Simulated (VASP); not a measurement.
# HfC2 (I4/mmm) in VASP: further runs

HfC2 is run at these levels: PBEsol; tasks: relaxation of shape and atoms at fixed volume.

All numbers are computed with VASP 6.6.1; they aren't measurements. Logs are shortened: lines on timing, memory, paths and dates and some standing lists are left out, and cuts for length are marked.

**1. The cell of the first run**

The structure is tetragonal, space group I4/mmm (No. 139). The conventional cell has a = 3.292 Å, b = 3.292 Å, c = 5.806 Å, α = 90.00°, β = 90.00°, γ = 90.00°. Hf (site symmetry 4/mmm) has 10 C at 2.24 to 2.42 Å within 3.0 Å. Within 1.8 Å of C (site symmetry 4mm) lie 1 C at 1.33 Å.

**2. Relaxation of shape and atoms at fixed volume, PBEsol (10.49 Å³/atom)**

Input file INCAR:

```
SYSTEM = HfC2
ALGO = Normal
EDIFF = 1E-6
EDIFFG = -0.01
ENCUT = 600
GGA = PS
IBRION = 2
ISIF = 4
ISMEAR = 0
LASPH = .TRUE.
LCHARG = .FALSE.
LREAL = .FALSE.
LWAVE = .FALSE.
NELM = 100
NSW = 60
PREC = Accurate
SIGMA = 0.05
```

Input file KPOINTS:

```
k-points
0
G
  12 12 12
  0 0 0
```

Input file POSCAR:

```
HfC2
1.0
   -1.6461764615      1.6461764615      2.9031656817
    1.6461764615     -1.6461764615      2.9031656817
    1.6461764615      1.6461764615     -2.9031656817
Hf C
1 2
Direct
    0.0000000000      0.0000000000      0.0000000000
    0.3854926807      0.3854926807      0.0000000000
    0.6145073193      0.6145073193      0.0000000000
```

Potentials or basis: VASP PAW PBE potentials, release 64 (Hf_pv, C).

Started as:

```sh
$ cat potpaw_PBE.64/Hf_pv/POTCAR potpaw_PBE.64/C/POTCAR > POTCAR
$ mpirun -np 1 vasp_std > vasp.out
```

OUTCAR:

```text
SYSTEM = HfC2
   EDIFF = 1E-6
   EDIFFG = -0.01
   ENCUT = 600
   GGA = PS
   IBRION = 2
   ISIF = 4
   ISMEAR = 0
   LASPH = .TRUE.
   LREAL = .FALSE.
   NELM = 100
   NSW = 60
   PREC = Accurate

 ion  position               nearest neighbor table
   1  0.000  0.000  0.000-   2 2.24   3 2.24   3 2.42   2 2.42   3 2.42   3 2.42   3 2.42   2 2.42
                             2 2.42   2 2.42
   2  0.385  0.385  0.000-   3 1.33   1 2.24   1 2.42   1 2.42   1 2.42   1 2.42
   3  0.615  0.615  0.000-   2 1.33   1 2.24   1 2.42   1 2.42   1 2.42   1 2.42

  LATTYP: Found a body centered tetragonal cell.
 ALAT       =     3.2923529230
 C/A-ratio  =     1.7635810921

  Lattice vectors:

 A1 = (  -1.6461764615,   1.6461764615,   2.9031656817)
 A2 = (   1.6461764615,  -1.6461764615,   2.9031656817)
 A3 = (   1.6461764615,   1.6461764615,  -2.9031656817)

Analysis of symmetry for initial positions (statically):
=====================================================================
 Subroutine PRICEL returns:
 Original cell was already a primitive cell.

 Routine SETGRP: Setting up the symmetry group for a
 body centered tetragonal supercell.

 Subroutine GETGRP returns: Found 16 space group operations
 (whereof 16 operations were pure point group operations)
 out of a pool of 16 trial point group operations.

The static configuration has the point symmetry D_4h.

Analysis of symmetry for dynamics (positions and initial velocities):
=====================================================================
 Subroutine PRICEL returns:
 Original cell was already a primitive cell.

 Routine SETGRP: Setting up the symmetry group for a
 body centered tetragonal supercell.

 Subroutine GETGRP returns: Found 16 space group operations
 (whereof 16 operations were pure point group operations)
 out of a pool of 16 trial point group operations.

The dynamic configuration has the point symmetry D_4h.

 Subroutine INISYM returns: Found 16 space group operations
 (whereof 16 operations are pure point group operations),
 and found     1 'primitive' translations

----------------------------------------------------------------------------------------

                                     Primitive cell

  volume of cell :      31.4691

  direct lattice vectors                    reciprocal lattice vectors
    -1.646176462  1.646176462  2.903165682     0.000000000  0.303734145  0.172225789
     1.646176462 -1.646176462  2.903165682     0.303734145  0.000000000  0.172225789
[... 103 lines left out ...]
   EFERMI_NEDOS =   21; number of points for ismear=-14 and -15
   IALGO  =     38    algorithm
   IMIX   =      4    mixing-type and parameters
     AMIX     =   0.40;   BMIX     =  1.00
     AMIX_MAG =   1.60;   BMIX_MAG =  1.00
  volume/ion in A,a.u.               =      10.49        70.79
  Fermi-wavevector in a.u.,A,eV,Ry     =   1.358952  2.568047 25.126569  1.846751
  Thomas-Fermi vector in A             =   2.485742
   LORBIT       =      0    0 simple, 1 ext, 2 COOP (PROOUT), +10 PAW based schemes
   GGA     = PS    functional components
   LHFCALC =     F    Hartree Fock is set to
   AEXX    =    0.0000 exact exchange contribution
   IVDW    =     0    specifies the selected vdW correction
   LEPSILON=     F    determine dielectric tensor
   LRPA    =     F    only Hartree local field effects (RPA)
 conjugate gradient relaxation of ions
 non-spin polarized calculation
 Gauss-broadening in eV      SIGMA  =   0.05
  energy-cutoff  :      600.00
  volume of cell :       31.47
 maximum number of plane-waves:      1072
 NGX is ok and might be reduce to    30
   NGX = 15   NGY = 15   NGZ = 15

--------------------------------------- Ionic step        1  -------------------------------------------

 number of electron      18.0000000 magnetization

 Free energy of the ion-electron system (eV)
  ---------------------------------------------------
  ext. energy  EPLUGINS =         0.00000000
  ---------------------------------------------------
  free energy    TOTEN  =       -29.90471410 eV

  energy without entropy =      -29.90349247  energy(sigma->0) =      -29.90410329

------------------------ aborting loop because EDIFF is reached ----------------------------------------

  FORCE on cell =-STRESS in cart. coord.  units (eV):
  Direction    XX          YY          ZZ          XY          YZ          ZX
  --------------------------------------------------------------------------------------
  -------------------------------------------------------------------------------------
  Total        0.5367469      0.5367469      1.3807938      0.0000000     -0.0000000      0.0000000
  in kB       27.3272254     27.3272254     70.2999210      0.0000000     -0.0000000      0.0000000
  external PRESSURE =      41.6514573 kB  Pullay stress =       0.0000000 kB
[... 172 lines left out ...]
--------------------------------------- Ionic step        6  -------------------------------------------

 number of electron      18.0000000 magnetization

 Free energy of the ion-electron system (eV)
  ---------------------------------------------------
  ext. energy  EPLUGINS =         0.00000000
  ---------------------------------------------------
  free energy    TOTEN  =       -29.90721174 eV

  energy without entropy =      -29.90601714  energy(sigma->0) =      -29.90661444

 E-fermi :   7.3257     XC(G=0): -12.4909

 val. band max:        7.3209867933   @ k =  -0.1667   0.0833  -0.0000
 cond. band min:       7.3350085055   @ k =  -0.2500  -0.3333   0.0833
 fundamental gap:      0.0140217121
 Fermi energy:         7.3257258168

 k-point     1 :       0.0000    0.0000    0.0000
  band No.  band energies     occupation
      1     -23.7421      2.00000
      2     -23.7421      2.00000
      3     -23.5787      2.00000
      4      -9.9205      2.00000
      5      -0.3795      2.00000
      6       2.5306      2.00000
      7       4.0407      2.00000
      8       4.0407      2.00000
      9       5.1105      2.00000
     10       5.1105      2.00000
     11       5.8948      2.00000
     12       9.5319      0.00000
     13       9.7340      0.00000
[... 354 lines left out ...]
  band No.  band energies     occupation
      1     -24.1346      2.00000
      2     -23.8097      2.00000
      3     -23.6425      2.00000
      4      -8.4271      2.00000
      5      -1.5498      2.00000
      6       0.6336      2.00000
      7       1.6888      2.00000
      8       2.5033      2.00000
      9       5.5202      2.00000
     10       9.3259      0.00000
     11      10.5909      0.00000
     12      10.8087      0.00000
     13      12.7126      0.00000

 [... further k-points ...]
[... 5 lines left out ...]
  --------------------------------------------------------------------------------------
  -------------------------------------------------------------------------------------
  Total        0.6213877      0.6213877      0.6248664      0.0000000      0.0000000      0.0000000
  in kB       31.6365134     31.6365134     31.8136276      0.0000000      0.0000000      0.0000000
  external PRESSURE =      31.6955515 kB  Pullay stress =       0.0000000 kB
[... 18 lines left out ...]
  FREE ENERGIE OF THE ION-ELECTRON SYSTEM (eV)
  ---------------------------------------------------
  free  energy   TOTEN  =       -29.9072117385 eV

  energy  without entropy=      -29.9060171413  energy(sigma->0) =      -29.90661444

 reached required accuracy - stopping structural energy minimisation
```

Wall time 1.7 min (1 thread of AMD EPYC 9R45 (Zen 5), shared host); peak memory 0.21 GiB.

Results:

```
Free energy               : -29.9072 eV
Energy gained by relaxing : 0.8 meV/atom
Ionic steps               : 6
Pressure after relaxing   : 3.2 GPa
Band gap on the k mesh    : zero (bands 9 and 10 overlap by 3.96 eV)
```

The path:
```csv
step,energy change (eV),largest force (eV/Å),pressure (GPa),volume (Å³)
1,0.0000,0.4283,4.17,31.47
2,0.0380,1.7658,-0.21,31.47
3,-0.0024,0.0459,3.24,31.47
4,-0.0024,0.0376,3.25,31.47
5,-0.0024,0.0254,3.13,31.47
6,-0.0025,0.0008,3.17,31.47
```

Final structure:
```
Hf C
1.0
    -1.64393    1.64393    2.91110
     1.64393   -1.64393    2.91110
     1.64393    1.64393   -2.91110
Hf C
1 2
Direct
  0.00000 0.00000 0.00000
  0.38495 0.38495 0.00000
  0.61505 0.61505 0.00000
```

Levels at points of the mesh, in eV from the Fermi level:
```tsv
k point	band 7	band 8	band 9	band 10	band 11	band 12
(0.00, 0.00, 0.00)	-3.29	-3.29	-2.22	-2.22	-1.43	2.21
(0.50, 0.00, 0.00)	-6.10	-4.28	1.61	2.18	2.37	2.81
(0.50, 0.50, 0.00)	-5.27	-5.24	-4.33	0.98	4.45	5.22
(0.50, 0.50, 0.50)	-4.49	-3.15	-2.75	2.87	2.99	2.99
```

Caveat: the PAW data sets were made with another functional, which shifts forces and pressure a little; spin-orbit coupling is left out, which moves the levels of the heavy elements.

**3. Relaxation of shape and atoms at fixed volume, PBEsol (10.92 Å³/atom)**

This run uses another cell than the first one, of 10.92 Å³/atom.

Input file INCAR:

```
SYSTEM = HfC2
PREC = Accurate
ENCUT = 600
EDIFF = 1E-6
ISMEAR = 0
SIGMA = 0.05
LREAL = .FALSE.
LASPH = .TRUE.
NELM = 60
ALGO = Normal
ISIF = 4
LWAVE = .FALSE.
LCHARG = .FALSE.
GGA = PS
IBRION = 2
NSW = 60
EDIFFG = -0.01
```

Input file KPOINTS:

```
regular mesh
0
G
  12 12 12
  0 0 0
```

Input file POSCAR:

```
HfC2
1.0
   -1.6682754268      1.6682754268      2.9421389991
    1.6682754268     -1.6682754268      2.9421389991
    1.6682754268      1.6682754268     -2.9421389991
Hf C
1 2
Direct
    0.0000000000      0.0000000000      0.0000000000
    0.3854926807      0.3854926807      0.0000000000
    0.6145073193      0.6145073193      0.0000000000
```

Potentials or basis: VASP PAW PBE potentials, release 64 (Hf_pv, C).

Started as:

```sh
$ cat potpaw_PBE.64/Hf_pv/POTCAR potpaw_PBE.64/C/POTCAR > POTCAR
$ mpirun -np 1 vasp_std > vasp.out
```

Run time: 93 s. Hardware: 1 thread of AMD EPYC 9R45 (Zen 5), shared host; peak memory 0.21 GiB.

The run converged. Its results:

* Free energy: -29.9001 eV
* Energy gained by relaxing: 0.3 meV/atom
* Ionic steps: 5
* Pressure after relaxing: -5.0 GPa
* Largest force after relaxing: 0.004 eV/Å
* Band gap on the k mesh: zero (bands 9 and 10 overlap by 3.82 eV)

Forces in eV/Å, atoms in the order of the input:
```
Hf   0.000  0.000  0.000
C    0.000  0.000  0.004
C    0.000  0.000 -0.004
```

The path:
```
step  energy change (eV)  largest force (eV/Å)  pressure (GPa)  volume (Å³)
   1              0.0000                0.1900           -5.61        32.75
   2              0.0092                0.9788           -3.09        32.75
   3             -0.0008                0.0474           -5.10        32.75
   4             -0.0009                0.0325           -5.02        32.75
   5             -0.0009                0.0038           -5.05        32.75
```

Final structure:
```xyz
3
Lattice="-1.6703 1.6703 2.9350 1.6703 -1.6703 2.9350 1.6703 1.6703 -2.9350" Properties=species:S:1:pos:R:3 pbc="T T T"
Hf    0.0000    0.0000    0.0000
C     0.0000    0.0000    2.2638
C     0.0000    0.0000    3.6061
```

Levels at points of the mesh, in eV from the Fermi level:
| k point | band 5 | band 6 | band 7 | band 8 | band 9 | band 10 | band 11 | band 12 | band 13 |
| --- | --- | --- | --- | --- | --- | --- | --- | --- | --- |
| (0.00, 0.00, 0.00) | -7.53 | -4.87 | -3.34 | -3.34 | -2.12 | -2.12 | -1.34 | 2.04 | 2.08 |
| (0.50, 0.00, 0.00) | -9.63 | -6.73 | -5.98 | -4.25 | 1.57 | 2.07 | 2.34 | 2.65 | 3.30 |
| (0.50, 0.50, 0.00) | -6.45 | -6.34 | -5.22 | -5.01 | -4.38 | 1.05 | 4.09 | 4.87 | 5.21 |
| (0.50, 0.50, 0.50) | -9.00 | -4.51 | -4.51 | -3.23 | -2.63 | 2.68 | 2.93 | 2.93 | 3.13 |

Caveat: the PAW data sets were made with another functional, which shifts forces and pressure a little; spin-orbit coupling is left out, which moves the levels of the heavy elements.
